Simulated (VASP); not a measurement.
# Mn2RuSe4 (P4/mmm) in VASP: notebook

The runs below take Mn2RuSe4 through single point, relaxation of cell and atoms, with PBE.

All numbers are computed with VASP 6.6.1; they aren't measurements. Logs are shortened: lines on timing, memory, paths and dates and some standing lists are left out, and cuts for length are marked.

### Step 1. The cell of the first run

It takes space group P4/mmm (No. 123, tetragonal). Conventional cell: a = 6.941 Å, b = 6.941 Å, c = 5.203 Å, α = 90.00°, β = 90.00°, γ = 90.00°. Within 3.1 Å of Mn (site symmetry 4mm) lie 2 Mn at 2.35 to 2.86 Å and 4 Se at 2.39 Å. Ru (site symmetry 4/mmm) has 8 Se at 3.74 Å and 8 Mn at 5.05 Å and 2 Ru at 5.20 Å within 5.3 Å. Se (site symmetry m2m) has 2 Mn at 2.39 Å and 3 Se at 2.77 to 2.95 Å within 3.2 Å.

The cell was generated, and may not be a known phase.

### Step 2. Single point, PBE, collinear spin, ferromagnetic start

INCAR reads:

```
SYSTEM = Mn2RuSe4
PREC     = Accurate       ! precision mode
ENCUT    = 520            ! plane-wave cutoff, eV
EDIFF    = 1E-6           ! SCF threshold, eV
ISMEAR   = 0              ! smearing method
SIGMA    = 0.15           ! smearing width, eV
LREAL    = .FALSE.        ! projectors in reciprocal space
LASPH    = .TRUE.         ! aspherical terms in the spheres
NELM     = 150            ! most SCF steps
ALGO     = Normal         ! electronic algorithm
ISIF     = 2              ! what is computed and relaxed
LWAVE    = .FALSE.        ! write WAVECAR
LCHARG   = .FALSE.        ! write CHGCAR
ISPIN    = 2              ! spin polarisation
MAGMOM   = 4 4 1 0 0 0 0  ! initial moments
LORBIT   = 11             ! projections on sites
LMAXMIX  = 4              ! l up to which the mixer works
GGA      = PE             ! functional
NBANDS   = 45             ! bands
```

KPOINTS reads:

```
Automatic mesh
0
G
  2 2 2
  0 0 0
```

POSCAR reads:

```
Mn2RuSe4
1.0
    6.9410590187      0.0000000000      0.0000000000
    0.0000000000      6.9410590187      0.0000000000
    0.0000000000      0.0000000000      5.2028889446
Mn Ru Se
2 1 4
Direct
    0.0000000000      0.0000000000      0.2744008900
    0.0000000000      0.0000000000      0.7255991100
    0.5000000000      0.5000000000      0.5000000000
    0.6992655638      0.0000000000      0.5000000000
    0.3007344362      0.0000000000      0.5000000000
    0.0000000000      0.6992655638      0.5000000000
    0.0000000000      0.3007344362      0.5000000000
```

Potentials or basis: VASP PAW PBE potentials, release 64 (Mn_pv, Ru_pv, Se).

Launch:

```bash
cat potpaw_PBE.64/Mn_pv/POTCAR potpaw_PBE.64/Ru_pv/POTCAR potpaw_PBE.64/Se/POTCAR > POTCAR
mpirun -np 1 vasp_std > vasp.out
```

OUTCAR:

```text
SYSTEM = Mn2RuSe4
   PREC = Accurate
   ENCUT = 520
   EDIFF = 1E-6
   ISMEAR = 0
   LREAL = .FALSE.
   LASPH = .TRUE.
   NELM = 150
   ISIF = 2
   ISPIN = 2
   LORBIT = 11
   GGA = PE

 ion  position               nearest neighbor table
   1  0.000  0.000  0.274-   2 2.35   4 2.39   5 2.39   6 2.39   7 2.39   2 2.86
   2  0.000  0.000  0.726-   1 2.35   4 2.39   5 2.39   6 2.39   7 2.39   1 2.86
   3  0.500  0.500  0.500-
   4  0.699  0.000  0.500-   1 2.39   2 2.39   5 2.77
   5  0.301  0.000  0.500-   1 2.39   2 2.39   4 2.77
   6  0.000  0.699  0.500-   1 2.39   2 2.39   7 2.77
   7  0.000  0.301  0.500-   1 2.39   2 2.39   6 2.77

  LATTYP: Found a simple tetragonal cell.
 ALAT       =     6.9410590187
 C/A-ratio  =     0.7495814299

  Lattice vectors:

 A1 = (   6.9410590187,   0.0000000000,   0.0000000000)
 A2 = (   0.0000000000,   6.9410590187,   0.0000000000)
 A3 = (   0.0000000000,   0.0000000000,   5.2028889446)

Analysis of symmetry for initial positions (statically):
=====================================================================
 Subroutine PRICEL returns:
 Original cell was already a primitive cell.

 Routine SETGRP: Setting up the symmetry group for a
 simple tetragonal supercell.

 Subroutine GETGRP returns: Found 16 space group operations
 (whereof 16 operations were pure point group operations)
 out of a pool of 16 trial point group operations.

The static configuration has the point symmetry D_4h.

Analysis of symmetry for dynamics (positions and initial velocities):
=====================================================================
 Subroutine PRICEL returns:
 Original cell was already a primitive cell.

 Routine SETGRP: Setting up the symmetry group for a
 simple tetragonal supercell.

 Subroutine GETGRP returns: Found 16 space group operations
 (whereof 16 operations were pure point group operations)
 out of a pool of 16 trial point group operations.

The dynamic configuration has the point symmetry D_4h.

Analysis of structural, dynamic, and magnetic symmetry:
=====================================================================
 Subroutine PRICEL returns:
 Original cell was already a primitive cell.

 Routine SETGRP: Setting up the symmetry group for a
 simple tetragonal supercell.

 Subroutine GETGRP returns: Found 16 space group operations
 (whereof 16 operations were pure point group operations)
 out of a pool of 16 trial point group operations.

The overall configuration has the point symmetry D_4h.

 Subroutine INISYM returns: Found 16 space group operations
 (whereof 16 operations are pure point group operations),
 and found     1 'primitive' translations

----------------------------------------------------------------------------------------

                                     Primitive cell

  volume of cell :     250.6663

  direct lattice vectors                    reciprocal lattice vectors
     6.941059019  0.000000000  0.000000000     0.144070234  0.000000000  0.000000000
     0.000000000  6.941059019  0.000000000     0.000000000  0.144070234  0.000000000
     0.000000000  0.000000000  5.202888945     0.000000000  0.000000000  0.192200912

  length of vectors
     6.941059019  6.941059019  5.202888945     0.144070234  0.144070234  0.192200912

  position of ions in fractional coordinates (direct lattice)
     0.000000000  0.000000000  0.274400890
     0.000000000  0.000000000  0.725599110
     0.500000000  0.500000000  0.500000000
     0.699265564  0.000000000  0.500000000
     0.300734436  0.000000000  0.500000000
     0.000000000  0.699265564  0.500000000
     0.000000000  0.300734436  0.500000000

  ion indices of the primitive-cell ions
   primitive index   ion index
                 1           1
                 2           2
                 3           3
                 4           4
                 5           5
                 6           6
                 7           7

----------------------------------------------------------------------------------------

 KPOINTS: Automatic mesh

[... 53 lines left out ...]
 cond. band min:       1.2277625198   @ k =   0.5000   0.0000   0.0000
 fundamental gap:      0.0343760880
 Fermi energy:         1.2129068844

 spin component 1

 k-point     1 :       0.0000    0.0000    0.0000
  band No.  band energies     occupation
      1     -48.5863      1.00000
      2     -48.5863      1.00000
      3     -48.5413      1.00000
      4     -48.5413      1.00000
      5     -48.5290      1.00000
      6     -48.1557      1.00000
[... 36 lines left out ...]
     43       6.0899      0.00000
     44       6.0899      0.00000
[... 193 lines left out ...]
      3     -48.5454      1.00000
      4     -48.5454      1.00000
      5     -48.4836      1.00000
      6     -48.2025      1.00000
[... 36 lines left out ...]
     43       5.0407      0.00000
     44       6.2117      0.00000
 Fermi energy:         1.2129068844

 spin component 2

 k-point     1 :       0.0000    0.0000    0.0000
  band No.  band energies     occupation
      1     -45.7253      1.00000
      2     -45.6311      1.00000
      3     -45.6311      1.00000
      4     -45.5801      1.00000
      5     -45.5801      1.00000
      6     -45.3094      1.00000
[... 36 lines left out ...]
     43       6.6750      0.00000
     44       6.6750      0.00000
[... 193 lines left out ...]
      3     -45.6269      1.00000
      4     -45.5843      1.00000
      5     -45.5843      1.00000
      6     -45.3579      1.00000
[... 36 lines left out ...]
     43       5.4701      0.00000
     44       6.7057      0.00000
 [bands above 44 left out]

------------------------ aborting loop because EDIFF is reached ----------------------------------------

  FORCE on cell =-STRESS in cart. coord.  units (eV):
  Direction    XX          YY          ZZ          XY          YZ          ZX
  --------------------------------------------------------------------------------------
  -------------------------------------------------------------------------------------
  Total        0.1517083      0.1517083      0.2662590      0.0000000      0.0000000      0.0000000
  in kB        0.9696696      0.9696696      1.7018407      0.0000000      0.0000000      0.0000000
  external PRESSURE =       1.2137266 kB  Pullay stress =       0.0000000 kB

 VOLUME and BASIS-vectors are now :
 -----------------------------------------------------------------------------
  energy-cutoff  :      520.00
  volume of cell :      250.67
      direct lattice vectors                 reciprocal lattice vectors
     6.941059019  0.000000000  0.000000000     0.144070234  0.000000000  0.000000000
     0.000000000  6.941059019  0.000000000     0.000000000  0.144070234  0.000000000
     0.000000000  0.000000000  5.202888945     0.000000000  0.000000000  0.192200912

 POSITION                                       TOTAL-FORCE (eV/Angst)
 -----------------------------------------------------------------------------------
      0.00000      0.00000      1.42768         0.000000     -0.000000     -0.252868
      0.00000      0.00000      3.77521        -0.000000     -0.000000      0.252868
      3.47053      3.47053      2.60144        -0.000000      0.000000      0.000000
      4.85364      0.00000      2.60144         0.022527      0.000000      0.000000
      2.08742      0.00000      2.60144        -0.022527     -0.000000      0.000000
      0.00000      4.85364      2.60144        -0.000000      0.022527      0.000000
      0.00000      2.08742      2.60144         0.000000     -0.022527      0.000000
 -----------------------------------------------------------------------------------
    total drift:                                0.000000     -0.000000      0.000000

  FREE ENERGIE OF THE ION-ELECTRON SYSTEM (eV)
  ---------------------------------------------------
  free  energy   TOTEN  =       -33.9625129701 eV

  energy  without entropy=      -33.8153669322  energy(sigma->0) =      -33.88893995

 total charge

# of ion       s       p       d       tot
------------------------------------------
    1        0.315   6.272   5.128  11.715
    2        0.315   6.272   5.128  11.715
    3        0.125   5.985   6.056  12.166
    4        1.503   2.225   0.051   3.778
    5        1.503   2.225   0.051   3.778
    6        1.503   2.225   0.051   3.778
    7        1.503   2.225   0.051   3.778
--------------------------------------------------
tot          6.766  27.427  16.514  50.707

 magnetization (x)

# of ion       s       p       d       tot
------------------------------------------
    1        0.046   0.071   2.681   2.798
    2        0.046   0.071   2.681   2.798
    3        0.064   0.007   2.460   2.530
    4       -0.001  -0.161   0.003  -0.158
    5       -0.001  -0.161   0.003  -0.158
    6       -0.001  -0.161   0.003  -0.158
    7       -0.001  -0.161   0.003  -0.158
--------------------------------------------------
tot          0.154  -0.494   7.837   7.496
```

Run time: 3.5 min. Hardware: 1 thread of Intel Xeon Platinum 8375C at 2.90GHz (Ice Lake), shared host; peak memory 0.47 GiB.

Results:

- Free energy: -33.9625 eV
- Pressure: 0.1 GPa
- Largest force: 0.253 eV/Å
- Net moment: 8.56 μB per cell
- Site moments: Mn +2.80; Ru +2.53; Se -0.16 μB
- Valence electrons inside the program's atomic spheres: Mn 11.71; Ru 12.17; Se 3.78

Forces in eV/Å, atoms in the order of the input:
```
Mn   0.000  0.000 -0.253
Mn   0.000  0.000  0.253
Ru   0.000  0.000  0.000
Se   0.023  0.000  0.000
Se  -0.023  0.000  0.000
Se   0.000  0.023  0.000
Se   0.000 -0.023  0.000
```

Caveat: the k points lie up to 0.60 Å⁻¹ apart; semilocal functionals often make such compounds metallic where correlation or magnetic order opens a gap, which also shifts bond lengths; the run started ferromagnetic, and an antiferromagnetic order may lie lower in energy.

### Step 3. Relaxation of cell and atoms, PBE, collinear spin, ferromagnetic start

This run uses another cell than the first one, of 22.13 Å³/atom.

INCAR reads:

```
PREC = Accurate
ENCUT = 600
EDIFF = 1E-6
ISMEAR = 0
SIGMA = 0.15
LREAL = F
LASPH = T
NELM = 150
ALGO = Normal
ISIF = 3
LWAVE = F
LCHARG = F
ISPIN = 2
MAGMOM = 4 4 1 0 0 0 0
LORBIT = 11
LMAXMIX = 4
GGA = PE
IBRION = 2
NSW = 36
EDIFFG = -0.08
```

KPOINTS reads:

```
Automatic mesh
0
Gamma
  3 3 2
```

POSCAR reads:

```
Mn2RuSe4
1.0
    4.6336375700      0.0000000000      0.0000000000
    0.0000000000      4.6336375700      0.0000000000
    0.0000000000      0.0000000000      7.2140234400
Mn Ru Se
2 1 4
Direct
    0.0000000000      0.0000000000      0.8238815100
    0.0000000000      0.0000000000      0.1761184900
    0.0000000000      0.0000000000      0.5000000000
    0.0000000000      0.5000000000      0.5000000000
    0.5000000000      0.0000000000      0.5000000000
    0.5000000000      0.5000000000      0.8576420900
    0.5000000000      0.5000000000      0.1423579100
```

Potentials or basis: VASP PAW PBE potentials, release 64 (Mn_pv, Ru_pv, Se).

Launch:

```bash
cat potpaw_PBE.64/Mn_pv/POTCAR potpaw_PBE.64/Ru_pv/POTCAR potpaw_PBE.64/Se/POTCAR > POTCAR
mpirun -np 1 vasp_std > vasp.out
```

Run time: 83 min. Hardware: 1 thread of Intel Xeon 8259CL, shared host; peak memory 0.4 GiB.

It converged, with:

* Free energy: -37.1675 eV
* Relaxed volume: 25.38 Å³/atom
* Relaxed cell: a = 4.585 Å, b = 4.585 Å, c = 8.452 Å, α = 90.00°, β = 90.00°, γ = 90.00°
* Space group after relaxing (to 0.1 Å): P4/mmm (No. 123)
* Energy gained by relaxing: 247.6 meV/atom
* Ionic steps: 14
* Pressure after relaxing: 0.1 GPa
* Largest force after relaxing: 0.031 eV/Å
* Net moment: 9.76 μB per cell
* Site moments: Mn +4.38; Ru +0.10; Se +0.01, +0.04 (each value once) μB
* Valence electrons inside the program's atomic spheres: Mn 11.21; Ru 12.88; Se 3.85, 3.71 (each value once)

Forces in eV/Å, atoms in the order of the input:
```
Mn   0.000  0.000 -0.017
Mn   0.000  0.000  0.017
Ru   0.000  0.000  0.000
Se   0.000  0.000  0.000
Se   0.000  0.000  0.000
Se   0.000  0.000  0.031
Se   0.000  0.000 -0.031
```

Step by step:
| step | energy change (eV) | largest force (eV/Å) | pressure (GPa) | volume (Å³) |
| --- | --- | --- | --- | --- |
| 1 | 0.0000 | 6.1537 | 12.36 | 154.89 |
| 2 | -0.5414 | 1.0408 | -6.24 | 195.32 |
| 3 | -1.3717 | 0.9088 | -0.62 | 172.04 |
| 4 | -1.3744 | 0.8612 | -0.43 | 171.57 |
| 5 | -1.3763 | 0.7807 | -0.13 | 170.84 |
| 6 | -1.5303 | 0.7589 | 0.15 | 171.17 |
| 7 | -1.6488 | 0.7048 | 1.04 | 171.40 |
| 8 | -1.6509 | 0.6892 | 1.27 | 171.41 |
| 9 | -1.7228 | 0.2048 | -0.22 | 177.59 |
| 10 | -1.7243 | 0.1761 | -0.42 | 178.58 |
| 11 | -1.7275 | 0.1775 | 0.31 | 177.06 |
| 12 | -1.7282 | 0.1262 | 0.08 | 177.51 |
| 13 | -1.7307 | 0.0910 | 0.10 | 177.55 |
| 14 | -1.7334 | 0.0315 | 0.13 | 177.65 |

Final structure:
```cif
data_structure
_symmetry_space_group_name_H-M 'P 1'
_symmetry_Int_Tables_number 1
_cell_length_a 4.5846
_cell_length_b 4.5846
_cell_length_c 8.4519
_cell_angle_alpha 90.000
_cell_angle_beta 90.000
_cell_angle_gamma 90.000
_cell_volume 177.65
loop_
_atom_site_label
_atom_site_type_symbol
_atom_site_fract_x
_atom_site_fract_y
_atom_site_fract_z
_atom_site_occupancy
Mn1 Mn 0.00000 0.00000 0.81688 1
Mn2 Mn 0.00000 0.00000 0.18312 1
Ru1 Ru 0.00000 0.00000 0.50000 1
Se1 Se 0.00000 0.50000 0.50000 1
Se2 Se 0.50000 0.00000 0.50000 1
Se3 Se 0.50000 0.50000 0.85577 1
Se4 Se 0.50000 0.50000 0.14423 1
```

Levels at points of the mesh, in eV from the Fermi level:
Spin up:
```
           k point  band 33  band 34  band 35  band 36  band 37  band 38  band 39  band 40
(0.00, 0.00, 0.00)    -1.97    -1.38    -1.14    -0.72    -0.72    -0.69    -0.37    -0.37
(0.00, 0.00, 0.50)    -1.75    -1.38    -1.33    -0.79    -0.79    -0.69    -0.28    -0.28
```
Spin down:
| k point | band 25 | band 26 | band 27 | band 28 | band 29 | band 30 |
| --- | --- | --- | --- | --- | --- | --- |
| (0.00, 0.00, 0.00) | -0.67 | -0.67 | -0.64 | -0.37 | -0.37 | -0.32 |
| (0.00, 0.00, 0.50) | -0.75 | -0.75 | -0.64 | -0.59 | -0.25 | -0.25 |

Caveat: the k points lie up to 0.46 Å⁻¹ apart in the final cell; a cell axis changed by over 15 % at a fixed basis, so the end point is rough; semilocal functionals often make such compounds metallic where correlation or magnetic order opens a gap, which also shifts bond lengths; the run started ferromagnetic, and an antiferromagnetic order may lie lower in energy. With open d or f shells a metallic result of PBE can be an artefact of self-interaction; +U or a hybrid may open a gap.

### Step 4. Single point, PBE, collinear spin, ferromagnetic start

This run uses another cell than the first one, of 19.90 Å³/atom.

INCAR reads:

```
ALGO = Normal
EDIFF = 1E-6
ENCUT = 520
GGA = PE
ISIF = 2
ISMEAR = 0
ISPIN = 2
LASPH = T
LCHARG = F
LMAXMIX = 4
LORBIT = 11
LREAL = F
LWAVE = F
MAGMOM = 4 4 1 0 0 0 0
NBANDS = 45
NELM = 150
PREC = Accurate
SIGMA = 0.15
```

KPOINTS reads:

```
k-points
0
Gamma
  2 2 3
```

POSCAR reads:

```
Mn2RuSe4
1.0
    7.1528293418      0.0000000000      0.0000000000
    0.0000000000      7.1528293418      0.0000000000
    0.0000000000      0.0000000000      2.7232102852
Mn Ru Se
2 1 4
Direct
    0.0000000000      0.5000000000      0.5000000000
    0.5000000000      0.0000000000      0.5000000000
    0.0000000000      0.0000000000      0.0000000000
    0.2481770038      0.2481770038      0.0000000000
    0.7518229962      0.7518229962      0.0000000000
    0.7518229962      0.2481770038      0.0000000000
    0.2481770038      0.7518229962      0.0000000000
```

Launch:

```bash
cat potpaw_PBE.64/Mn_pv/POTCAR potpaw_PBE.64/Ru_pv/POTCAR potpaw_PBE.64/Se/POTCAR > POTCAR
mpirun -np 1 vasp_std > vasp.out
```

Run time: 71 s. Hardware: 1 thread of Intel Xeon 6975P-C (Granite Rapids), shared host; peak memory 0.3 GiB.

It converged, with:

```yaml
Free_energy: -41.9265 eV
Pressure: 0.2 GPa
Largest_force: 0.062 eV/Å
Net_moment: 8.45 μB per cell
Site_moments: Mn +4.05; Ru -0.20; Se +0.01 μB
Valence_electrons_inside_the_program's_atomic_spheres: Mn 11.37; Ru 12.54; Se 3.79
```

Forces in eV/Å, atoms in the order of the input:
```
Mn   0.000  0.000  0.000
Mn   0.000  0.000  0.000
Ru   0.000  0.000  0.000
Se   0.044  0.044  0.000
Se  -0.044 -0.044  0.000
Se  -0.044  0.044  0.000
Se   0.044 -0.044  0.000
```

Stress tensor (GPa, compression positive):
```
 0.79  0.00  0.00
 0.00  0.79  0.00
 0.00  0.00 -0.93
```

Levels at points of the mesh, in eV from the Fermi level:
Spin up:
| k point | band 34 | band 35 | band 36 | band 37 | band 38 | band 39 |
| --- | --- | --- | --- | --- | --- | --- |
| (0.00, 0.00, 0.00) | -0.03 | -0.03 | 0.21 | 2.43 | 2.95 | 3.04 |
| (0.50, 0.00, 0.00) | -0.05 | -0.03 | 1.59 | 1.67 | 1.70 | 3.29 |
| (0.50, 0.50, 0.00) | -0.05 | -0.05 | 0.71 | 3.49 | 3.49 | 3.56 |
Spin down:
```csv
k point,band 23,band 24,band 25,band 26,band 27,band 28,band 29,band 30,band 31,band 32
"(0.00, 0.00, 0.00)",-1.89,-1.82,-0.56,0.09,0.09,0.84,1.05,1.26,1.62,1.62
"(0.50, 0.00, 0.00)",-1.71,-0.97,-0.57,0.10,0.11,0.97,1.05,1.58,1.59,1.66
"(0.50, 0.50, 0.00)",-0.95,-0.95,-0.60,0.12,0.12,0.68,1.17,1.17,1.28,1.28
```

Caveat: the k points lie up to 0.77 Å⁻¹ apart; semilocal functionals often make such compounds metallic where correlation or magnetic order opens a gap, which also shifts bond lengths; the run started ferromagnetic, and an antiferromagnetic order may lie lower in energy. With open d or f shells a metallic result of PBE can be an artefact of self-interaction; +U or a hybrid may open a gap.

### Step 5. Overview

| task | cell | k mesh | cutoff (eV) | gap on the mesh (eV) | pressure (GPa) | moment (μB) | largest force (eV/Å) |
| --- | --- | --- | --- | --- | --- | --- | --- |
| single point | a = 6.941, b = 6.941, c = 5.203 Å, 7 atoms, atomic positions A | 2 × 2 × 2 | 520 | none | 0.1 | 8.56 | 0.25 |
| relaxation of cell and atoms | relaxed from a = 4.634, b = 4.634, c = 7.214 Å, 7 atoms, atomic positions B | 3 × 3 × 2 | 600 | none | 0.1 | 9.76 | 0.03 |
| single point | a = 7.153, b = 7.153, c = 2.723 Å, 7 atoms, atomic positions C | 2 × 2 × 3 | 520 | none | 0.2 | 8.45 | 0.06 |

Alike in all rows: level PBE; potentials or basis VASP PAW PBE potentials, release 64 (Mn_pv, Ru_pv, Se); spin collinear, ferromagnetic start; smearing gaussian 0.15 eV.

Caveats: all runs use coarse meshes; semilocal functionals often make such compounds metallic where correlation or magnetic order opens a gap, which also shifts bond lengths; the run started ferromagnetic, and an antiferromagnetic order may lie lower in energy; a cell axis changed by over 15 % at a fixed basis, so the end point is rough (at least some runs).

Absolute energies hang on the potentials; compare differences alone.

The gap in the log of VASP goes by the Fermi energy; the results here count the filled bands.